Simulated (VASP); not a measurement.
A run of VASP 6.6.1 is set up as follows.

File INCAR:

```
SYSTEM = SrTe
  PREC = Accurate
  ENCUT = 500
  EDIFF = 1E-6
  ISMEAR = -5
  SIGMA = 0.1
  LREAL = .FALSE.
  LASPH = .TRUE.
  NELM = 120
  ALGO = Normal
  ISIF = 2
  LWAVE = .FALSE.
  LCHARG = .FALSE.
  GGA = PE
  NBANDS = 15
  GGA_COMPAT = .FALSE.
```

Contents of KPOINTS:

```
Automatic mesh
0
G
  4 4 4
  0 0 0
```

Contents of POSCAR:

```
SrTe
1.0
    0.0000000000      3.3527582052      3.3527582052
    3.3527582052      0.0000000000      3.3527582052
    3.3527582052      3.3527582052      0.0000000000
Sr Te
1 1
Direct
    0.0000000000      0.0000000000      0.0000000000
    0.5000000000      0.5000000000      0.5000000000
```

Potentials or basis: VASP PAW PBE potentials, release 64 (Sr_sv, Te).

Command:

```bash
$ cat potpaw_PBE.64/Sr_sv/POTCAR potpaw_PBE.64/Te/POTCAR > POTCAR
$ mpirun -np 1 vasp_std > vasp.out
```

What does it give for the band gap on the k mesh?

1.74 eV (least direct gap 2.47 eV).

What does it give for the pressure?

0.4 GPa.

Caveat: spin-orbit coupling is left out, which moves the levels of the heavy elements. A k mesh can miss the band edges.

Run time: the PBE single point behind this (2 atoms in its input) needed 15 s on one MPI rank of Intel Xeon 6975P-C (Granite Rapids). The host was shared with other jobs.
